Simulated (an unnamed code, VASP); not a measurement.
## H3C2 in VASP and in the unnamed code

```
CELL_PARAMETERS angstrom
1.42654 0.82361 6.61273
-1.42654 0.82361 6.61273
0.00000 -1.64723 6.61273
ATOMIC_POSITIONS crystal
H 0.00000 0.00000 0.00000
H 0.20950 0.20950 0.20950
H 0.79050 0.79050 0.79050
C 0.40000 0.40000 0.40000
C 0.60000 0.60000 0.60000
```

Alike in both runs: task single point; functional PBE; k mesh 6 × 6 × 6; occupations gaussian, width 0.1 eV; no spin polarisation.

```csv
,VASP,unnamed code
version,VASP 6.6.1,unnamed code
potentials or method,"VASP PAW PBE potentials, release 64 (H, C)","scalar-relativistic, plane waves, PAW"
plane-wave cutoff (eV),520,420
valence electrons in the cell,11,11
```

```csv
,VASP,unnamed code,unnamed code less VASP
gap on the k mesh at the Fermi level (eV),none,none,-
pressure (GPa),-26.0,-25.9,+0.09
rms of the force components (eV/Å),0.602,0.602,+0.0006
```

Atom by atom the forces differ by 0.001 eV/Å (rms over components). A gap of «none» marks a metal or a gap that the smearing closes. The functional is the same, so the differences come from potentials, cutoffs and numerics.

The k mesh is coarse, so the values compare programs but aren't converged.

Time and hardware:

|  | VASP | unnamed code |
| --- | --- | --- |
| wall time | not given | 0.59 s |
| run on | 1 core | 1 thread |
| processor | Intel Xeon 6975P-C (Granite Rapids) | Intel Xeon 6975P-C (Granite Rapids) |
| launch command | `mpirun -np 1 vasp_std > vasp.out` | `dft run input.yaml --threads 1 --pin off --max-ram 2560MiB --backend cpu --events-out ev --progress --plain --runs-dir out` |

Each time is that of a single run on a host shared with other jobs, which can slow it. A time includes anything else that the run computed. The unnamed code was a development build.
